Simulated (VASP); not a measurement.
# Ti (P6_3/mmc) in VASP: further runs

Ti is run at these levels: LDA; tasks: single point, relaxation of volume and atoms at fixed shape.

Program: VASP 6.6.1. These are calculated values, not measurements. Logs are shortened: lines on timing, memory, paths and dates and some standing lists are left out, and cuts for length are marked.

**1. The cell of the first run**

Symmetry: P6_3/mmc, No. 194, hexagonal system. Conventional cell: a = 2.862 Å, b = 2.862 Å, c = 4.540 Å, α = 90.00°, β = 90.00°, γ = 120.00°. Within 3.7 Å of Ti (site symmetry -6m2) lie 12 Ti at 2.81 to 2.86 Å.

**2. Single point, LDA**

Input file INCAR:

```
PREC = Accurate ; ENCUT = 500
EDIFF = 1E-6 ; ISMEAR = 0
SIGMA = 0.1 ; LREAL = F
LASPH = T ; NELM = 120
ALGO = Normal ; ISIF = 2
LWAVE = F ; LCHARG = T
GGA = CA ; LELF = T
LVHAR = T ; NBANDS = 19
GGA_COMPAT = F
```

Input file KPOINTS:

```
Automatic mesh
0
Gamma
  9 9 5
```

Input file POSCAR:

```
Ti
1.0
    2.8619677871      0.0000000000      0.0000000000
   -1.4309838935      2.4785368084      0.0000000000
    0.0000000000      0.0000000000      4.5403421175
Ti
2
Direct
    0.3333333333      0.6666666667      0.2500000000
    0.6666666667      0.3333333333      0.7500000000
```

Potentials or basis: VASP PAW LDA potentials, release 64 (Ti_sv).

Started as:

```console
cat potpaw_LDA.64/Ti_sv/POTCAR > POTCAR
mpirun -np 1 vasp_std > vasp.out
```

OUTCAR:

```text
PREC = Accurate
   ENCUT = 500
   EDIFF = 1E-6
   ISMEAR = 0
   LREAL = F
   LASPH = T
   NELM = 120
   ISIF = 2
   GGA = CA

 ion  position               nearest neighbor table
   1  0.333  0.667  0.250-   2 2.81   2 2.81   2 2.81   2 2.81   2 2.81   2 2.81
   2  0.667  0.333  0.750-   1 2.81   1 2.81   1 2.81   1 2.81   1 2.81   1 2.81

  LATTYP: Found a hexagonal cell.
 ALAT       =     2.8619677871
 C/A-ratio  =     1.5864406783

  Lattice vectors:

 A1 = (   2.8619677871,   0.0000000000,   0.0000000000)
 A2 = (  -1.4309838935,   2.4785368084,   0.0000000000)
 A3 = (   0.0000000000,   0.0000000000,   4.5403421175)

Analysis of symmetry for initial positions (statically):
=====================================================================
 Subroutine PRICEL returns:
 Original cell was already a primitive cell.

 Routine SETGRP: Setting up the symmetry group for a
 hexagonal supercell.

 Subroutine GETGRP returns: Found 24 space group operations
 (whereof 12 operations were pure point group operations)
 out of a pool of 24 trial point group operations.

The static configuration has the point symmetry D_3d.
 The point group associated with its full space group is D_6h.

Analysis of symmetry for dynamics (positions and initial velocities):
=====================================================================
 Subroutine PRICEL returns:
 Original cell was already a primitive cell.

 Routine SETGRP: Setting up the symmetry group for a
 hexagonal supercell.

 Subroutine GETGRP returns: Found 24 space group operations
 (whereof 12 operations were pure point group operations)
 out of a pool of 24 trial point group operations.

The dynamic configuration has the point symmetry D_3d.
 The point group associated with its full space group is D_6h.

 Subroutine INISYM returns: Found 24 space group operations
 (whereof 12 operations are pure point group operations),
 and found     1 'primitive' translations

----------------------------------------------------------------------------------------

                                     Primitive cell

  volume of cell :      32.2069

  direct lattice vectors                    reciprocal lattice vectors
     2.861967787  0.000000000  0.000000000     0.349409943  0.201731924  0.000000000
    -1.430983894  2.478536808  0.000000000     0.000000000  0.403463849  0.000000000
     0.000000000  0.000000000  4.540342117     0.000000000  0.000000000  0.220247720

  length of vectors
     2.861967787  2.861967787  4.540342117     0.403463849  0.403463849  0.220247720

  position of ions in fractional coordinates (direct lattice)
     0.333333333  0.666666667  0.250000000
     0.666666667  0.333333333  0.750000000

  ion indices of the primitive-cell ions
   primitive index   ion index
                 1           1
                 2           2

----------------------------------------------------------------------------------------

 KPOINTS: Automatic mesh

Automatic generation of k-mesh.
 Grid dimensions read from file:
 generate k-points for:    9    9    5

 Generating k-lattice:

  Cartesian coordinates                     Fractional coordinates (reciprocal lattice)
     0.038823327  0.022414658  0.000000000     0.111111111  0.000000000  0.000000000
     0.000000000  0.044829317  0.000000000     0.000000000  0.111111111  0.000000000
     0.000000000  0.000000000  0.044049544     0.000000000  0.000000000  0.200000000

  Length of vectors
     0.044829317  0.044829317  0.044049544

  Shift w.r.t. Gamma in fractional coordinates (k-lattice)
     0.000000000  0.000000000  0.000000000

 Subroutine IBZKPT returns following result:
 ===========================================

 Found     36 irreducible k-points:

 Following reciprocal coordinates:
            Coordinates               Weight
  0.000000  0.000000  0.000000      1.000000
  0.111111 -0.000000  0.000000      6.000000
  0.222222  0.000000  0.000000      6.000000
  0.333333 -0.000000  0.000000      6.000000
  0.444444  0.000000  0.000000      6.000000
  0.111111  0.111111  0.000000      6.000000
[... 16 lines left out ...]
  0.333333  0.222222  0.200000     24.000000
  0.333333  0.333333  0.200000      4.000000
 [... further k-points ...]
   k-points           NKPTS =     36   k-points in BZ     NKDIM =     36   number of bands    NBANDS=     19
   number of dos      NEDOS =    301   number of ions     NIONS =      2
   total plane-waves  NPLWV =  20736
   dimension x,y,z NGX =    24 NGY =   24 NGZ =   36
   dimension x,y,z NGXF=    48 NGYF=   48 NGZF=   72
   ions per type =               2
   NGX,Y,Z   is equivalent  to a cutoff of  13.94, 13.94, 13.18 a.u.
   NGXF,Y,Z  is equivalent  to a cutoff of  27.88, 27.88, 26.36 a.u.
 SYSTEM =  unknown system
   PREC   = accura    normal or accurate (medium, high low for compatibility)
   ISTART =      0    job   : 0-new  1-cont  2-samecut
   ICHARG =      2    charge: 1-file 2-atom 10-const
   ISPIN  =      1    spin polarized calculation?
   LNONCOLLINEAR =      F non collinear calculations
   LSORBIT =      F    spin-orbit coupling
   LASPH  =      T    aspherical Exc in radial PAW
   ENCUT  =  500.0 eV  36.75 Ry    6.06 a.u.   5.22  5.22  8.28*2*pi/ulx,y,z
   NELM   =    120;   NELMIN=  2; NELMDL= -5     # of ELM steps
   EDIFF  = 0.1E-05   stopping-criterion for ELM
   LREAL  =      F    real-space projection
   EDIFFG = 0.1E-04   stopping-criterion for IOM
   NSW    =      0    number of steps for IOM
   IBRION =     -1    ionic relax: 0-MD 1-quasi-New 2-CG
   NFREE  =      0    steps in history (QN), initial steepest desc. (CG)
   ISIF   =      2    stress and relaxation
   ISYM   =      2    0-nonsym 1-usesym 2-fastsym
   POTIM  = 0.5000    time-step for ionic-motion
   TEBEG  =    0.0;   TEEND  =   0.0 temperature during run
   PSTRESS=    0.0 pullay stress
   NELECT =      24.0000    total number of electrons
   NUPDOWN=      -1.0000    fix difference up-down
   EMIN   =  10.00;   EMAX   =-10.00  energy-range for DOS
   EFERMI =   0.00;   METHOD = LEGACY
   ISMEAR =     0;   SIGMA  =   0.10  broadening in eV -4-tet -1-fermi 0-gaus
   EFERMI_NEDOS =   21; number of points for ismear=-14 and -15
   IALGO  =     38    algorithm
   IMIX   =      4    mixing-type and parameters
     AMIX     =   0.40;   BMIX     =  1.00
     AMIX_MAG =   1.60;   BMIX_MAG =  1.00
  volume/ion in A,a.u.               =      16.10       108.67
  Fermi-wavevector in a.u.,A,eV,Ry     =   1.484211  2.804752 29.972038  2.202883
  Thomas-Fermi vector in A             =   2.597776
   LORBIT       =      0    0 simple, 1 ext, 2 COOP (PROOUT), +10 PAW based schemes
   GGA     = CA    functional components
   LHFCALC =     F    Hartree Fock is set to
   AEXX    =    0.0000 exact exchange contribution
   IVDW    =     0    specifies the selected vdW correction
   LEPSILON=     F    determine dielectric tensor
   LRPA    =     F    only Hartree local field effects (RPA)
 non-spin polarized calculation
 Gauss-broadening in eV      SIGMA  =   0.10
  energy-cutoff  :      500.00
  volume of cell :       32.21
 maximum number of plane-waves:       829
 NGX is ok and might be reduce to    24

 number of electron      24.0000004 magnetization

 Free energy of the ion-electron system (eV)
  ---------------------------------------------------
  ext. energy  EPLUGINS =         0.00000000
  ---------------------------------------------------
  free energy    TOTEN  =       -17.10875561 eV

  energy without entropy =      -17.10025031  energy(sigma->0) =      -17.10450296

 E-fermi :   8.9383     XC(G=0): -12.1512

 val. band max:        8.9280488930   @ k =   0.0000   0.0000   0.4000
 cond. band min:       8.9846491975   @ k =   0.2222   0.2222   0.4000
 fundamental gap:      0.0566003045
 Fermi energy:         8.9382712026

 k-point     1 :       0.0000    0.0000    0.0000
  band No.  band energies     occupation
      1     -47.1345      2.00000
      2     -46.9399      2.00000
      3     -24.2111      2.00000
      4     -23.3734      2.00000
      5     -23.3734      2.00000
      6     -23.2830      2.00000
[... 11 lines left out ...]
     18      10.6349      0.00000
     19      12.3358      0.00000

 k-point     2 :       0.1111   -0.0000    0.0000
  band No.  band energies     occupation
      1     -47.1174      2.00000
      2     -46.9331      2.00000
      3     -24.1758      2.00000
      4     -23.4462      2.00000
      5     -23.3973      2.00000
      6     -23.3195      2.00000
[... 11 lines left out ...]
     18      10.4938      0.00000
     19      12.4428      0.00000

 k-point     3 :       0.2222    0.0000    0.0000
  band No.  band energies     occupation
      1     -47.0722      2.00000
      2     -46.9174      2.00000
      3     -24.0788      2.00000
      4     -23.6323      2.00000
      5     -23.5025      2.00000
      6     -23.4548      2.00000
[... 11 lines left out ...]
     18      11.1467      0.00000
     19      12.6242      0.00000

 k-point     4 :       0.3333   -0.0000    0.0000
  band No.  band energies     occupation
      1     -47.0160      2.00000
      2     -46.9040      2.00000
      3     -23.9463      2.00000
      4     -23.8458      2.00000
      5     -23.6998      2.00000
      6     -23.5168      2.00000
[... 407 lines left out ...]
     18      12.5417      0.00000
     19      13.2569      0.00000

 k-point    23 :       0.3333    0.2222    0.2000
  band No.  band energies     occupation
      1     -46.9447      2.00000
      2     -46.9092      2.00000
      3     -23.9606      2.00000
      4     -23.8771      2.00000
      5     -23.7359      2.00000
      6     -23.6014      2.00000
[... 11 lines left out ...]
     18      12.7109      0.00000
     19      14.3933      0.00000

 k-point    24 :       0.3333    0.3333    0.2000
  band No.  band energies     occupation
      1     -46.9209      2.00000
      2     -46.9209      2.00000
      3     -23.8611      2.00000
      4     -23.8611      2.00000
      5     -23.8560      2.00000
      6     -23.6118      2.00000
[... 11 lines left out ...]
     18      12.3097      0.00000
     19      16.0444      0.00000

 [... further k-points ...]

------------------------ aborting loop because EDIFF is reached ----------------------------------------

  FORCE on cell =-STRESS in cart. coord.  units (eV):
  Direction    XX          YY          ZZ          XY          YZ          ZX
  --------------------------------------------------------------------------------------
  -------------------------------------------------------------------------------------
  Total       -0.0520788     -0.0520788     -0.0268227     -0.0000000      0.0000000     -0.0000000
  in kB       -2.5907355     -2.5907355     -1.3343317     -0.0000000      0.0000000     -0.0000000
  external PRESSURE =      -2.1719343 kB  Pullay stress =       0.0000000 kB

 VOLUME and BASIS-vectors are now :
 -----------------------------------------------------------------------------
  energy-cutoff  :      500.00
  volume of cell :       32.21
      direct lattice vectors                 reciprocal lattice vectors
     2.861967787  0.000000000  0.000000000     0.349409943  0.201731924  0.000000000
    -1.430983894  2.478536808  0.000000000     0.000000000  0.403463849  0.000000000
     0.000000000  0.000000000  4.540342117     0.000000000  0.000000000  0.220247720

 POSITION                                       TOTAL-FORCE (eV/Angst)
 -----------------------------------------------------------------------------------
     -0.00000      1.65236      1.13509         0.000000     -0.000000      0.000000
      1.43098      0.82618      3.40526        -0.000000      0.000000      0.000000
 -----------------------------------------------------------------------------------
    total drift:                               -0.000000      0.000000     -0.000000

  FREE ENERGIE OF THE ION-ELECTRON SYSTEM (eV)
  ---------------------------------------------------
  free  energy   TOTEN  =       -17.1087556096 eV

  energy  without entropy=      -17.1002503074  energy(sigma->0) =      -17.10450296
```

Run time: 15 s. Hardware: 1 thread of Intel Xeon 8481C, shared host; peak memory 0.14 GiB.

Results:

| Item | Value |
| --- | --- |
| Free energy | -17.1088 eV |
| Pressure | -0.2 GPa |
| Band gap on the k mesh | zero (bands 12 and 13 overlap by 1.08 eV) |

**3. Relaxation of volume and atoms at fixed shape, LDA**

This run uses another cell than the first one, of 17.64 Å³/atom.

Input file INCAR:

```
SYSTEM = Ti
PREC = Accurate
ENCUT = 500
EDIFF = 1E-7
ISMEAR = 0
SIGMA = 0.1
LREAL = .FALSE.
LASPH = .TRUE.
NELM = 120
ALGO = Normal
ISIF = 8
LWAVE = .FALSE.
LCHARG = .FALSE.
IBRION = 2
NSW = 80
EDIFFG = -0.03
GGA_COMPAT = .FALSE.
NELMIN = 4
```

Input file KPOINTS:

```
Automatic mesh
0
G
  9 9 5
  0 0 0
```

Input file POSCAR:

```
Ti
1.0
    2.9500000000      0.0000000000      0.0000000000
   -1.4750000000      2.5547749400      0.0000000000
    0.0000000000      0.0000000000      4.6800000000
Ti
2
Direct
    0.3333333300      0.6666666700      0.2500000000
    0.6666666700      0.3333333300      0.7500000000
```

Potentials or basis: VASP PAW LDA potentials, release 64 (Ti_sv).

Started as:

```console
cat potpaw_LDA.64/Ti_sv/POTCAR > POTCAR
mpirun -np 1 vasp_std > vasp.out
```

Run time: 39 s. Hardware: 1 thread of Intel Xeon (Emerald Rapids), shared host; peak memory 0.15 GiB.

It converged, with:

| Property | Result |
| --- | --- |
| Free energy | -17.1101 eV |
| Relaxed volume | 16.09 Å³/atom |
| Relaxed cell | a = 2.861 Å, b = 2.861 Å, c = 4.539 Å, α = 90.00°, β = 90.00°, γ = 120.00° |
| Space group after relaxing (to 0.1 Å) | P6_3/mmc (No. 194) |
| Energy gained by relaxing | 52.4 meV/atom |
| Ionic steps | 3 |
| Pressure after relaxing | -0.1 GPa |
| Band gap on the k mesh | zero (bands 12 and 13 overlap by 1.08 eV) |

Stress tensor (GPa, compression positive):
```
-0.16  0.00  0.00
 0.00 -0.16  0.00
 0.00  0.00 -0.02
```

The path:
```csv
step,energy change (eV),largest force (eV/Å),pressure (GPa),volume (Å³)
1,0.0000,0.0000,-10.03,35.27
2,-0.0373,0.0000,10.24,29.93
3,-0.1049,0.0000,-0.11,32.17
```

Final structure:
```
Ti
1.0
     2.86099    0.00000    0.00000
    -1.43050    2.47769    0.00000
     0.00000    0.00000    4.53879
Ti
2
Direct
  0.33333 0.66667 0.25000
  0.66667 0.33333 0.75000
```

Levels at points of the mesh, in eV from the Fermi level:
```csv
k point,band 10,band 11,band 12,band 13,band 14,band 15
"(0.00, 0.00, 0.00)",-2.90,0.76,0.76,0.89,1.07,1.32
```

LDA usually gives volumes a few per cent too small. Zero-point motion and thermal expansion aren't in these numbers.

The gap in the log of VASP goes by the Fermi energy; the results here count the filled bands.